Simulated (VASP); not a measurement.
PbF2: single point with PBE+D3(BJ)

PbF2:

```
Pb F
1.0
     0.00000    3.01440    2.88075
     3.01440    0.00000    2.88075
     3.01440    3.01440    0.00000
Pb F
1 2
Direct
  0.00000 0.00000 0.00000
  0.25000 0.25000 0.25000
  0.75000 0.75000 0.75000
```

This cell differs from its parent crystal: strain +0.015 along x and y, -0.030 along z.

```
Program                : VASP 6.6.1
Task                   : single point
Functional             : PBE
Dispersion             : D3(BJ)
Potentials or basis    : VASP PAW PBE potentials, release 64 (Pb_d, F)
Cutoff                 : 520 eV
k mesh                 : 8 × 8 × 8
Occupations            : gaussian, width 0.05 eV
Spin                   : no spin polarisation
Dipole correction      : no
Further INCAR settings : ALGO = Normal; EDIFF = 1e-06; NBANDS = 21
```

```yaml
Pressure: 0.6 GPa
Band_gap_on_the_k_mesh: 4.25 eV (least direct gap 4.51 eV)
Dispersion_energy_per_atom: -0.153 eV
```

Stress tensor (GPa, compression positive):
```
-0.17  0.00  0.00
 0.00 -0.17  0.00
 0.00  0.00  2.19
```

Levels at points of the mesh, in eV from the valence-band top:
```
           k point  band 12  band 13  band 14  band 15  band 16  band 17
(0.00, 0.00, 0.00)    -2.12    -2.12    -1.81     6.55     6.76     6.76
(0.50, 0.00, 0.00)    -2.22    -2.16    -0.12     4.91     7.52     7.60
(0.50, 0.50, 0.00)    -1.65    -1.46    -0.41     4.25     7.74     7.74
(0.50, 0.00, 0.50)    -1.66    -1.46    -0.16     4.35     7.64     7.96
```

Wall time 20 s on 1 thread of Intel(R) Xeon(R) 6975P-C (Granite Rapids), on a shared host, peak memory 0.21 GiB.

Caveat: the cell differs from its parent crystal (strain +0.015 along x and y, -0.030 along z); spin-orbit coupling is left out, which moves the levels of the heavy elements. A k mesh can miss the band edges.
